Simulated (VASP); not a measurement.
Wanted: the native input for a VASP 6.6.1 run.

| Property | Result |
| --- | --- |
| Task | single point |
| Functional | PBE-based screened hybrid with 20 % exact exchange |
| Potentials or basis | VASP PAW PBE potentials, release 64 (S, K_sv) |
| Cutoff | 400 eV |
| k mesh | 4 × 4 × 4 |
| Occupations | gaussian, width 0.01 eV |
| Spin | no spin polarisation |
| Dipole correction | no |
| Grid for exact exchange (PRECFOCK) | Normal |
| Share of exact exchange | 0.2 |
| Further INCAR settings | ALGO = Normal; EDIFF = 1e-06; NBANDS = 19 |
| Screening parameter | 0.5 1/Å |

K2S:

```
S K
1.0
     0.00000    3.70276    3.70276
     3.70276    0.00000    3.70276
     3.70276    3.70276    0.00000
S K
1 2
Direct
  0.00000 0.00000 0.00000
  0.25000 0.25000 0.25000
  0.75000 0.75000 0.75000
```

The input as run:

POSCAR

```
K2S
1.0
    0.0000000000      3.7027568684      3.7027568684
    3.7027568684      0.0000000000      3.7027568684
    3.7027568684      3.7027568684      0.0000000000
S K
1 2
Direct
    0.0000000000      0.0000000000      0.0000000000
    0.2500000000      0.2500000000      0.2500000000
    0.7500000000      0.7500000000      0.7500000000
```

INCAR.step1

```
PREC = Accurate
ENCUT = 400
EDIFF = 1E-5
ISMEAR = 0
SIGMA = 0.01
LREAL = False
LASPH = True
NELM = 120
ALGO = Normal
ISIF = 2
LWAVE = True
LCHARG = False
NBANDS = 19
GGA = PE
GGA_COMPAT = False
```

INCAR.step2

```
PREC = Accurate
ENCUT = 400
EDIFF = 1E-6
ISMEAR = 0
SIGMA = 0.01
LREAL = False
LASPH = True
NELM = 120
ALGO = Normal
ISIF = 2
LWAVE = False
LCHARG = False
GGA = PE
LHFCALC = True
AEXX = 0.2
HFSCREEN = 0.5
PRECFOCK = Normal
NBANDS = 19
ISTART = 1
GGA_COMPAT = False
```

KPOINTS

```
Automatic mesh
0
Gamma
  4 4 4
```

Potentials or basis: VASP PAW PBE potentials, release 64 (S, K_sv).

Command:

```bash
$ cat potpaw_PBE.64/S/POTCAR potpaw_PBE.64/K_sv/POTCAR > POTCAR
$ cp INCAR.step1 INCAR
$ mpirun -np 1 vasp_std > vasp.out
$ cp INCAR.step2 INCAR
$ mpirun -np 1 vasp_std > vasp.out
```

Results of the run:

```json
{
 "Pressure": "0.3 GPa",
 "Band gap on the k mesh": "2.72 eV (least direct gap 2.91 eV)"
}
```

Caveat: the structure was generated, so it needn't be the stable form of K2S; the PAW data sets were made with another functional, which shifts forces and pressure a little.

Wall time 16 min on 1 thread of Intel(R) Xeon(R) Platinum 8375C CPU @ 2.90GHz (Ice Lake), with other jobs on the host, peak memory 0.32 GiB.
